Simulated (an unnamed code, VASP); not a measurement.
**Two plane-wave programs on PdPtSe2**

Contents of INCAR:

```
SYSTEM = PdPtSe2
PREC = Accurate ; ENCUT = 520
EDIFF = 1E-7 ; ISMEAR = 0
SIGMA = 0.2 ; LREAL = Auto
LASPH = .TRUE. ; NELM = 80
ALGO = Normal ; ISIF = 2
LWAVE = .FALSE. ; LCHARG = .TRUE.
GGA = PE ; LELF = .TRUE.
LVHAR = .TRUE. ; NBANDS = 78
```

File KPOINTS:

```
regular mesh
0
G
  4 4 4
  0 0 0
```

POSCAR

```
PdPtSe2
1.0
    6.8307974865      0.0000000000      0.0000000000
    0.0000000000      6.8307974865      0.0000000000
    0.0000000000      0.0000000000      7.0206973322
Pd Pt Se
4 4 8
Direct
    0.2547050311      0.5301504085      0.5000000000
    0.7452949689      0.4698495915      0.5000000000
    0.4698495915      0.2547050311      0.0000000000
    0.5301504085      0.7452949689      0.0000000000
    1.0000000000      0.5000000000      0.0000000000
    0.5000000000      1.0000000000      0.5000000000
    0.0000000000      0.0000000000      0.7500000000
    0.0000000000      0.0000000000      0.2500000000
    0.8082077908      0.6933820917      0.7728113347
    0.1917922092      0.3066179083      0.7728113347
    0.8082077908      0.6933820917      0.2271886653
    0.1917922092      0.3066179083      0.2271886653
    0.6933820917      0.1917922092      0.2728113347
    0.6933820917      0.1917922092      0.7271886653
    0.3066179083      0.8082077908      0.2728113347
    0.3066179083      0.8082077908      0.7271886653
```

Input for the unnamed code:

```yaml
crystal:
  lattice:
    - [6.8307974865, 0.0, 0.0]
    - [0.0, 6.8307974865, 0.0]
    - [0.0, 0.0, 7.0206973322]
  atoms:
    - { symbol: Pd, position: [0.2547050311, 0.5301504085, 0.5] }
    - { symbol: Pd, position: [0.7452949689, 0.4698495915, 0.5] }
    - { symbol: Pd, position: [0.4698495915, 0.2547050311, 0.0] }
    - { symbol: Pd, position: [0.5301504085, 0.7452949689, 0.0] }
    - { symbol: Pt, position: [1.0, 0.5, 0.0] }
    - { symbol: Pt, position: [0.5, 1.0, 0.5] }
    - { symbol: Pt, position: [0.0, 0.0, 0.75] }
    - { symbol: Pt, position: [0.0, 0.0, 0.25] }
    - { symbol: Se, position: [0.8082077908, 0.6933820917, 0.7728113347] }
    - { symbol: Se, position: [0.1917922092, 0.3066179083, 0.7728113347] }
    - { symbol: Se, position: [0.8082077908, 0.6933820917, 0.2271886653] }
    - { symbol: Se, position: [0.1917922092, 0.3066179083, 0.2271886653] }
    - { symbol: Se, position: [0.6933820917, 0.1917922092, 0.2728113347] }
    - { symbol: Se, position: [0.6933820917, 0.1917922092, 0.7271886653] }
    - { symbol: Se, position: [0.3066179083, 0.8082077908, 0.2728113347] }
    - { symbol: Se, position: [0.3066179083, 0.8082077908, 0.7271886653] }
basis:
  ecutwfc: 420
kpoints:
  mp_grid: { grid: [4, 4, 4] }
hamiltonian:
  xc: pbe
scf:
  occupations: { method: gaussian, width: 0.2 }
  lower_state_search: "off"
output:
  forces: true
  stress: true
  eigenvalues: true
```

Alike in both runs: task single point; functional PBE; k mesh 4 × 4 × 4; occupations gaussian, width 0.2 eV; no spin polarisation.

```csv
,VASP,unnamed code
version,VASP 6.6.1,unnamed code
potentials or method,"VASP PAW PBE potentials, release 64 (Pd, Pt, Se)","scalar-relativistic, plane waves, PAW"
plane-wave cutoff (eV),520,420
valence electrons in the cell,128,272
```

The unnamed code gave:

```
gap on the k mesh at the Fermi level (eV) : none
pressure (GPa)                            : 0.0
rms of the force components (eV/Å)        : 0.004
```

Which values does VASP return?

gap on the k mesh at the Fermi level (eV): none; pressure (GPa): 0.0; rms of the force components (eV/Å): 0.005.

Atom by atom the forces differ by 0.003 eV/Å (rms over components). A gap of «none» marks a metal or a gap that the smearing closes. VASP's potentials hold 128 valence electrons a cell and the unnamed code's 272, so a difference there can come from the potentials and not from the codes.

Spin-orbit coupling is off throughout.

How long it took:

|  | unnamed code | VASP |
| --- | --- | --- |
| wall time | 22 s | not given |
| run on | 1 thread | 1 core |
| processor | AMD EPYC 9R45 (Zen 5) | Intel Xeon 6975P-C (Granite Rapids) |
| launch command | `dft run input.yaml --threads 1 --pin off --max-ram 2560MiB --backend cpu --events-out ev --progress --plain --runs-dir out` | `mpirun -np 1 vasp_std > vasp.out` |

Each time is that of a single run on a host shared with other jobs, which can slow it. A time includes anything else that the run computed. The unnamed code was a development build. These times show the scale of the cost.
